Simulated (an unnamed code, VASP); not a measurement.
# One calculation of InP3, two programs

The input POSCAR:

```
InP3
1.0
    3.7414989627      2.1601554333      3.5208683160
   -3.7414989627      2.1601554333      3.5208683160
    0.0000000000     -4.3203108666      3.5208683160
In P
2 6
Direct
    0.2702519987      0.2702519987      0.2702519987
    0.7297480013      0.7297480013      0.7297480013
    0.7982893840      0.2446976857      0.7982893840
    0.7982893840      0.7982893840      0.2446976857
    0.2446976857      0.7982893840      0.7982893840
    0.2017106160      0.7553023143      0.2017106160
    0.7553023143      0.2017106160      0.2017106160
    0.2017106160      0.2017106160      0.7553023143
```

File INCAR.step1:

```
SYSTEM = InP3
ALGO = Normal
EDIFF = 1E-4
ENCUT = 520
GGA = PE
ISMEAR = 0
LASPH = .True.
LCHARG = .False.
LREAL = .False.
LWAVE = .True.
NBANDS = 38
NELM = 60
PREC = Accurate
SIGMA = 0.15
```

File INCAR.step2:

```
SYSTEM = InP3
ALGO = Normal
EDIFF = 1E-6
ENCUT = 520
ISIF = 2
ISMEAR = 0
ISTART = 1
LASPH = .True.
LCHARG = .False.
LMIXTAU = .True.
LREAL = .False.
LWAVE = .False.
METAGGA = R2SCAN
NBANDS = 38
NELM = 60
PREC = Accurate
SIGMA = 0.15
```

KPOINTS

```
k-points
0
Gamma
  6 6 6
  0 0 0
```

Input for the unnamed code:

```yaml
crystal:
  lattice:
    - [3.7414989627, 2.1601554333, 3.520868316]
    - [-3.7414989627, 2.1601554333, 3.520868316]
    - [0.0, -4.3203108666, 3.520868316]
  atoms:
    - { symbol: In, position: [0.2702519987, 0.2702519987, 0.2702519987] }
    - { symbol: In, position: [0.7297480013, 0.7297480013, 0.7297480013] }
    - { symbol: P, position: [0.798289384, 0.2446976857, 0.798289384] }
    - { symbol: P, position: [0.798289384, 0.798289384, 0.2446976857] }
    - { symbol: P, position: [0.2446976857, 0.798289384, 0.798289384] }
    - { symbol: P, position: [0.201710616, 0.7553023143, 0.201710616] }
    - { symbol: P, position: [0.7553023143, 0.201710616, 0.201710616] }
    - { symbol: P, position: [0.201710616, 0.201710616, 0.7553023143] }
basis:
  ecutwfc: 500
kpoints:
  mp_grid: { grid: [6, 6, 6] }
hamiltonian:
  xc: r2scan
scf:
  occupations: { method: gaussian, width: 0.15 }
output:
  forces: true
  stress: true
  eigenvalues: true
```

Change from the starting cell: strain +0.0450 x Voigt [0, 0, 1, 0, 0, 0], atoms carried along.

Alike in both runs: task single point; functional r2SCAN; k mesh 6 × 6 × 6; occupations gaussian, width 0.15 eV; no spin polarisation.

```csv
,VASP,unnamed code
version,VASP 6.6.1,unnamed code
potentials or method,"VASP PAW PBE potentials, release 64 (In_d, P)","scalar-relativistic, plane waves, PAW"
plane-wave cutoff (eV),520,500
valence electrons in the cell,56,56
```

|  | VASP | unnamed code | unnamed code less VASP |
| --- | --- | --- | --- |
| gap on the k mesh at the Fermi level (eV) | none | none | - |
| pressure (GPa) | -2.9 | -2.6 | +0.33 |
| traceless stress, the component that is largest in VASP (GPa) | -1.77 | -1.80 | -0.034 |
| rms of the force components (eV/Å) | 0.267 | 0.222 | -0.0452 |

VASP's potentials were made for PBE, not for r2SCAN. Atom by atom the forces differ by 0.048 eV/Å (rms over components). A gap of «none» marks a metal or a gap that the smearing closes. With one functional, cell and mesh, what is left measures potentials, basis and numerics.

Cost of the runs:

- unnamed code: 11 s of wall time on 2 threads of a virtual AMD Turin (Zen 5), started by `dft run input.yaml --threads 2 --pin off --max-ram 5120MiB --backend cpu --events-out ev --progress --plain --runs-dir out`.

Each run was timed once on a shared host, so it is rough. A time includes anything else that the run computed. The unnamed code was a development build. These times show the scale of the cost.
